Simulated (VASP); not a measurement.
# MgS in VASP: a series of runs, part 2 of 2

VASP 6.6.1.

### 5 Single point, PBE0

This run uses another cell than the first one, of 18.31 Å³/atom.

Contents of POSCAR:

```
MgS
1.0
    0.0000000000      2.6358861629      2.6358861629
    2.6358861629      0.0000000000      2.6358861629
    2.6358861629      2.6358861629      0.0000000000
S Mg
1 1
Direct
    0.5000000000      0.5000000000      0.5000000000
    0.0000000000      0.0000000000      0.0000000000
```

Contents of INCAR.step1:

```
SYSTEM = MgS
  ALGO = Normal
  EDIFF = 1E-5
  ENCUT = 520
  GGA = PE
  ISIF = 2
  ISMEAR = -1
  LASPH = .True.
  LREAL = .False.
  LWAVE = .True.
  NBANDS = 11
  NELM = 80
  PREC = Accurate
  SIGMA = 0.05
```

Contents of INCAR.step2:

```
SYSTEM = MgS
  AEXX = 0.25
  ALGO = Normal
  EDIFF = 1E-7
  ENCUT = 520
  GGA = PE
  ISIF = 2
  ISMEAR = -1
  ISTART = 1
  LASPH = .True.
  LCHARG = .True.
  LELF = .True.
  LHFCALC = .True.
  LREAL = .False.
  LVHAR = .True.
  LWAVE = .False.
  NBANDS = 11
  NELM = 80
  PREC = Accurate
  PRECFOCK = Normal
  SIGMA = 0.05
```

Contents of KPOINTS:

```
k-points
0
Gamma
  6 6 6
  0 0 0
```

Potentials or basis: VASP PAW PBE potentials, release 64 (S, Mg).

Run with:

```bash
$ cat potpaw_PBE.64/S/POTCAR potpaw_PBE.64/Mg/POTCAR > POTCAR
$ cp INCAR.step1 INCAR
$ mpirun -np 1 vasp_std > vasp.out
$ cp INCAR.step2 INCAR
$ mpirun -np 1 vasp_std > vasp.out
```

OUTCAR:

```text
SYSTEM = MgS
   AEXX = 0.25
   EDIFF = 1E-7
   ENCUT = 520
   GGA = PE
   ISIF = 2
   ISMEAR = -1
   ISTART = 1
   LASPH = .True.
   LHFCALC = .True.
   LREAL = .False.
   NELM = 80
   PREC = Accurate
   PRECFOCK = Normal

 ion  position               nearest neighbor table
   1  0.500  0.500  0.500-   2 2.64   2 2.64   2 2.64   2 2.64   2 2.64   2 2.64
   2  0.000  0.000  0.000-   1 2.64   1 2.64   1 2.64   1 2.64   1 2.64   1 2.64

  LATTYP: Found a face centered cubic cell.
 ALAT       =     5.2717723258

  Lattice vectors:

 A1 = (   0.0000000000,   2.6358861629,   2.6358861629)
 A2 = (   2.6358861629,   0.0000000000,   2.6358861629)
 A3 = (   2.6358861629,   2.6358861629,   0.0000000000)

Analysis of symmetry for initial positions (statically):
=====================================================================
 Subroutine PRICEL returns:
 Original cell was already a primitive cell.

 Routine SETGRP: Setting up the symmetry group for a
 face centered cubic supercell.

 Subroutine GETGRP returns: Found 48 space group operations
 (whereof 48 operations were pure point group operations)
 out of a pool of 48 trial point group operations.

The static configuration has the point symmetry O_h .

Analysis of symmetry for dynamics (positions and initial velocities):
=====================================================================
 Subroutine PRICEL returns:
 Original cell was already a primitive cell.

 Routine SETGRP: Setting up the symmetry group for a
 face centered cubic supercell.

 Subroutine GETGRP returns: Found 48 space group operations
 (whereof 48 operations were pure point group operations)
 out of a pool of 48 trial point group operations.

The dynamic configuration has the point symmetry O_h .

 Subroutine INISYM returns: Found 48 space group operations
 (whereof 48 operations are pure point group operations),
 and found     1 'primitive' translations

----------------------------------------------------------------------------------------

                                     Primitive cell

  volume of cell :      36.6277

  direct lattice vectors                    reciprocal lattice vectors
     0.000000000  2.635886163  2.635886163    -0.189689527  0.189689527  0.189689527
     2.635886163  0.000000000  2.635886163     0.189689527 -0.189689527  0.189689527
     2.635886163  2.635886163  0.000000000     0.189689527  0.189689527 -0.189689527

  length of vectors
     3.727705960  3.727705960  3.727705960     0.328551899  0.328551899  0.328551899

  position of ions in fractional coordinates (direct lattice)
     0.500000000  0.500000000  0.500000000
     0.000000000  0.000000000  0.000000000

  ion indices of the primitive-cell ions
   primitive index   ion index
                 1           1
                 2           2

----------------------------------------------------------------------------------------

 KPOINTS: k-points

Automatic generation of k-mesh.
 Grid dimensions read from file:
 generate k-points for:    6    6    6

 Generating k-lattice:

  Cartesian coordinates                     Fractional coordinates (reciprocal lattice)
    -0.031614921  0.031614921  0.031614921     0.166666667  0.000000000  0.000000000
[... 36 lines left out ...]
   dimension x,y,z NGXF=    56 NGYF=   56 NGZF=   56
   ions per type =               1   1
   NGX,Y,Z   is equivalent  to a cutoff of  12.49, 12.49, 12.49 a.u.
   NGXF,Y,Z  is equivalent  to a cutoff of  24.97, 24.97, 24.97 a.u.
 SYSTEM =  MgS
   PREC   = accura    normal or accurate (medium, high low for compatibility)
   ISTART =      1    job   : 0-new  1-cont  2-samecut
   ICHARG =      0    charge: 1-file 2-atom 10-const
   ISPIN  =      1    spin polarized calculation?
   LNONCOLLINEAR =      F non collinear calculations
   LSORBIT =      F    spin-orbit coupling
   LASPH  =      T    aspherical Exc in radial PAW
   ENCUT  =  520.0 eV  38.22 Ry    6.18 a.u.   6.93  6.93  6.93*2*pi/ulx,y,z
   NELM   =     80;   NELMIN=  2; NELMDL=  0     # of ELM steps
   EDIFF  = 0.1E-06   stopping-criterion for ELM
   LREAL  =      F    real-space projection
   EDIFFG = 0.1E-05   stopping-criterion for IOM
   NSW    =      0    number of steps for IOM
   IBRION =     -1    ionic relax: 0-MD 1-quasi-New 2-CG
   NFREE  =      0    steps in history (QN), initial steepest desc. (CG)
   ISIF   =      2    stress and relaxation
   ISYM   =      3    0-nonsym 1-usesym 2-fastsym
   POTIM  = 0.5000    time-step for ionic-motion
   TEBEG  =    0.0;   TEEND  =   0.0 temperature during run
   PSTRESS=    0.0 pullay stress
   NELECT =       8.0000    total number of electrons
   NUPDOWN=      -1.0000    fix difference up-down
   EMIN   =  10.00;   EMAX   =-10.00  energy-range for DOS
   EFERMI =   0.00;   METHOD = LEGACY
   ISMEAR =    -1;   SIGMA  =   0.05  broadening in eV -4-tet -1-fermi 0-gaus
   EFERMI_NEDOS =   21; number of points for ismear=-14 and -15
   IALGO  =     38    algorithm
   IMIX   =      1    mixing-type and parameters
     AMIX     =   0.40;   BMIX     =  1.00
     AMIX_MAG =   1.60;   BMIX_MAG =  1.00
  volume/ion in A,a.u.               =      18.31       123.59
  Fermi-wavevector in a.u.,A,eV,Ry     =   0.985904  1.863089 13.224967  0.972008
  Thomas-Fermi vector in A             =   2.117246
   LORBIT       =      0    0 simple, 1 ext, 2 COOP (PROOUT), +10 PAW based schemes
   GGA     = PE    functional components
   LHFCALC =     T    Hartree Fock is set to
   PRECFOCK=normal    Normal, Fast or Accurate (Low or Medium for compatibility)
   ENCUT4O =  -1.0   cutoff for four orbital integrals eV
   NKREDX  =     1    reduce k-point grid by
   NKREDY  =     1    reduce k-point grid by
   NKREDZ  =     1    reduce k-point grid by
   AEXX    =    0.2500 exact exchange contribution
   HFSCREEN=    0.0000 screening length (either q_TF or 0.3 A-1)
   HFSCREENC=   0.0000 screening length for correlation (either q_TF or 0.3 A-1)
   ENCUTFOCK=  -1.0 apply spherical cutoff to Coloumb kernel
   IVDW    =     0    specifies the selected vdW correction
   LEPSILON=     F    determine dielectric tensor
   LRPA    =     F    only Hartree local field effects (RPA)
 non-spin polarized calculation
  energy-cutoff  :      520.00
  volume of cell :       36.63
 maximum number of plane-waves:      1002
  NGX = 24; NGY = 24; NGZ = 24

 number of electron       8.0000001 magnetization

 Free energy of the ion-electron system (eV)
  ---------------------------------------------------
  ext. energy  EPLUGINS =         0.00000000
  ---------------------------------------------------
  free energy    TOTEN  =       -10.43154845 eV

  energy without entropy =      -10.43154845  energy(sigma->0) =      -10.43154845

 E-fermi :   3.3448     XC(G=0):  -7.5278

 val. band max:        2.3473587544   @ k =   0.0000   0.0000   0.0000
 cond. band min:       6.7374851366   @ k =   0.5000   0.5000   0.0000
 fundamental gap:      4.3901263823
 Fermi energy:         3.3447906184

 k-point     1 :       0.0000    0.0000    0.0000
  band No.  band energies     occupation
      1     -11.4377      2.00000
      2       2.3474      2.00000
      3       2.3474      2.00000
      4       2.3474      2.00000
      5       7.5292      0.00000
      6      12.2202      0.00000
      7      12.2202      0.00000
      8      12.2202      0.00000
      9      14.7535      0.00000
     10      14.7535      0.00000
     11      16.6995      0.00000
[... 197 lines left out ...]
 k-point    16 :      -0.3333    0.5000    0.1667
  band No.  band energies     occupation
      1      -9.6939      2.00000
      2      -1.5993      2.00000
      3      -0.3447      2.00000
      4       0.0653      2.00000
      5       8.4153      0.00000
      6      10.3838      0.00000
      7      13.3922      0.00000
      8      14.0434      0.00000
      9      18.0520      0.00000
     10      19.3575      0.00000
     11      19.8582      0.00000

------------------------ aborting loop because EDIFF is reached ----------------------------------------

  FORCE on cell =-STRESS in cart. coord.  units (eV):
  Direction    XX          YY          ZZ          XY          YZ          ZX
  --------------------------------------------------------------------------------------
  -------------------------------------------------------------------------------------
  Total       -0.8179834     -0.8179834     -0.8179834      0.0000000      0.0000000      0.0000000
  in kB      -35.7803938    -35.7803938    -35.7803938      0.0000000      0.0000000      0.0000000
  external PRESSURE =     -35.7803938 kB  Pullay stress =       0.0000000 kB

 VOLUME and BASIS-vectors are now :
 -----------------------------------------------------------------------------
  energy-cutoff  :      520.00
  volume of cell :       36.63
      direct lattice vectors                 reciprocal lattice vectors
     0.000000000  2.635886163  2.635886163    -0.189689527  0.189689527  0.189689527
     2.635886163  0.000000000  2.635886163     0.189689527 -0.189689527  0.189689527
     2.635886163  2.635886163  0.000000000     0.189689527  0.189689527 -0.189689527

 POSITION                                       TOTAL-FORCE (eV/Angst)
 -----------------------------------------------------------------------------------
      2.63589      2.63589      2.63589         0.000000     -0.000000      0.000000
      0.00000      0.00000      0.00000        -0.000000      0.000000     -0.000000
 -----------------------------------------------------------------------------------
    total drift:                               -0.000000     -0.000000     -0.000000

  FREE ENERGIE OF THE ION-ELECTRON SYSTEM (eV)
  ---------------------------------------------------
  free  energy   TOTEN  =       -10.4315484466 eV

  energy  without entropy=      -10.4315484466  energy(sigma->0) =      -10.43154845
```

Wall time 9.2 min (1 thread of Intel Xeon 6975P-C (Granite Rapids), shared host); peak memory 0.17 GiB.

What came out:

| Item | Value |
| --- | --- |
| Free energy | -10.4315 eV |
| Pressure | -3.6 GPa |
| Band gap on the k mesh | 4.39 eV (least direct gap 5.18 eV) |

Caveat: the cell stands under tension; the PAW data sets were made with another functional, which shifts forces and pressure a little. A k mesh can miss the band edges.

### 6 Overview

```tsv
level	cell	k mesh	cutoff (eV)	smearing	tolerance level	purpose	dipole correction	grid for exact exchange (PRECFOCK)	share of exact exchange	gap on the mesh (eV)	pressure (GPa)	largest force (eV/Å)
r2SCAN	a = 3.698, b = 3.698, c = 3.679 Å, angles 60.2, 60.2, 59.7°, 2 atoms, atomic positions A	7 × 7 × 7	340	gaussian 0.03 eV	standard	forces	-	-	-	3.59	-1.1	0.12
r2SCAN	a = 3.698, b = 3.698, c = 3.679 Å, angles 60.2, 60.2, 59.7°, 2 atoms, atomic positions A	14 × 14 × 14	650	gaussian 0.03 eV	standard	forces	-	-	-	3.37	-1.1	0.12
PBE0	a = 3.704 Å, angles 60.0°, 2 atoms, atomic positions B	6 × 6 × 6	520	fermi-dirac 0.05 eV	-	-	no	Normal	0.25	4.44	-2.2	-
PBE0	a = 3.728 Å, angles 60.0°, 2 atoms, atomic positions B	6 × 6 × 6	520	fermi-dirac 0.05 eV	-	-	no	Normal	0.25	4.39	-3.6	-
```

Alike in all rows: task single point; potentials or basis VASP PAW PBE potentials, release 64 (S, Mg); no spin polarisation.

Caveats: the PAW data sets were made with another functional, which shifts forces and pressure a little; the cell stands under tension (at least some runs).

Absolute energies hang on the potentials; compare differences alone.
